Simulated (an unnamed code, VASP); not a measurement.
**Al4NF: VASP beside the unnamed code**

```
Al N F
1.0
     3.40895    0.00000    0.00000
     0.00000    3.40895    0.00000
     0.00000    0.00000    5.87579
Al N F
4 1 1
Direct
  0.50000 0.00000 0.00000
  0.00000 0.50000 0.00000
  0.00000 0.00000 0.27700
  0.00000 0.00000 0.72300
  0.00000 0.00000 0.00000
  0.50000 0.50000 0.50000
```

Change from the starting cell: species swapped into the RbAlF4 type (P4/mmm, No. 123).

Alike in both runs: task relaxation of cell and atoms; functional PBE; k mesh 6 × 6 × 4; occupations gaussian, width 0.1 eV; no spin polarisation.

|  | VASP | unnamed code |
| --- | --- | --- |
| version | VASP 6.6.1 | unnamed code |
| potentials or method | VASP PAW PBE potentials, release 64 (Al, N, F) | scalar-relativistic, plane waves, PAW |
| plane-wave cutoff (eV) | 600 | 420 |
| valence electrons in the cell | 24 | 24 |

VASP gave:

```
gap on the k mesh at the Fermi level, each at its own relaxed structure (eV)  : none
relaxed volume (Å³/atom)                                                      : 17.05
relaxed length of the cell vector where the two differ most in proportion (Å) : 7.418
```

Which values does the unnamed code return?

gap on the k mesh at the Fermi level, each at its own relaxed structure (eV): none; relaxed volume (Å³/atom): 17.68; relaxed length of the cell vector where the two differ most in proportion (Å): 7.753.

A gap of «none» marks a metal or a gap that the smearing closes.

Noted on VASP's run: the volume moved by over 15 %.

How long it took:

- unnamed code: 107 s of wall time on 1 thread of an Intel Xeon at 2.5 GHz (Skylake/Cascade Lake), started by `dft run input.yaml --threads 1 --pin off --max-ram 2560MiB --backend cpu --events-out ev --progress --plain --runs-dir out`.

Each time is that of a single run on a shared host, so it is rough. The unnamed code's time covers its whole relaxation, of 14 steps. The unnamed code was a development build. These times show the scale of the cost.
